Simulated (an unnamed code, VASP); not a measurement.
## Two plane-wave programs on Pt3S2

INCAR

```
SYSTEM = Pt3S2
  PREC = Accurate
  ENCUT = 600
  EDIFF = 1E-7
  ISMEAR = 0
  SIGMA = 0.1
  LREAL = .False.
  LASPH = .True.
  NELM = 100
  ALGO = Normal
  ISIF = 3
  LWAVE = .False.
  LCHARG = .False.
  GGA = PE
  IBRION = 2
  NSW = 90
  EDIFFG = -0.04
```

The input KPOINTS:

```
regular mesh
0
Gamma
  6 6 4
  0 0 0
```

POSCAR

```
Pt3S2
1.0
    3.9928182475      0.0000000000      0.0000000000
   -1.9964091238      3.4578820350      0.0000000000
    0.0000000000      0.0000000000      6.2121766135
Pt S
3 2
Direct
    0.0000000000      0.0000000000      0.0000000000
    0.3333333333      0.6666666667      0.6450000000
    0.6666666667      0.3333333333      0.3550000000
    0.3333333333      0.6666666667      0.2450000000
    0.6666666667      0.3333333333      0.7550000000
```

Input for the unnamed code:

```yaml
crystal:
  lattice:
    - [3.9928182475, 0.0, 0.0]
    - [-1.9964091238, 3.457882035, 0.0]
    - [0.0, 0.0, 6.2121766135]
  atoms:
    - { symbol: Pt, position: [0.0, 0.0, 0.0] }
    - { symbol: Pt, position: [0.3333333333, 0.6666666667, 0.645] }
    - { symbol: Pt, position: [0.6666666667, 0.3333333333, 0.355] }
    - { symbol: S, position: [0.3333333333, 0.6666666667, 0.245] }
    - { symbol: S, position: [0.6666666667, 0.3333333333, 0.755] }
basis:
  ecutwfc: 420
kpoints:
  mp_grid: { grid: [6, 6, 4] }
hamiltonian:
  xc: pbe
scf:
  occupations: { method: gaussian, width: 0.1 }
  lower_state_search: "off"
output:
  forces: true
  stress: true
  eigenvalues: true
relax:
  adjacent_minimum: "off"
  f_tol: 0.04
  max_steps: 70
  cell: { stress_tol: 0.4 }
```

Alike in both runs: task relaxation of cell and atoms; functional PBE; k mesh 6 × 6 × 4; occupations gaussian, width 0.1 eV; no spin polarisation.

|  | VASP | unnamed code |
| --- | --- | --- |
| version | VASP 6.6.1 | unnamed code |
| potentials or method | VASP PAW PBE potentials, release 64 (Pt, S) | scalar-relativistic, plane waves, PAW |
| plane-wave cutoff (eV) | 600 | 420 |
| valence electrons in the cell | 42 | 66 |

VASP gave:

* gap on the k mesh at the Fermi level, each at its own relaxed structure (eV): none
* relaxed volume (Å³/atom): 16.37
* relaxed length of the cell vector where the two differ most in proportion (Å): 5.341

Problem. Estimate the unnamed code's values.

Solution. gap on the k mesh at the Fermi level, each at its own relaxed structure (eV): none; relaxed volume (Å³/atom): 16.38; relaxed length of the cell vector where the two differ most in proportion (Å): 5.331.

A gap of «none» marks a metal or a gap that the smearing closes. VASP's potentials hold 42 valence electrons a cell and the unnamed code's 66, so a difference there can come from the potentials and not from the codes.

Neither program's run includes spin-orbit coupling.

Time and hardware:

- unnamed code: 28 s of wall time on 1 thread of an Intel Xeon 6975P-C (Granite Rapids), started by `dft run input.yaml --threads 1 --pin off --max-ram 2560MiB --backend cpu --events-out ev --progress --plain --runs-dir out`.

Each time is that of a single run on a host shared with other jobs, which can slow it. The unnamed code's time covers its whole relaxation, of 8 steps. The unnamed code was a development build. These times show the scale of the cost.
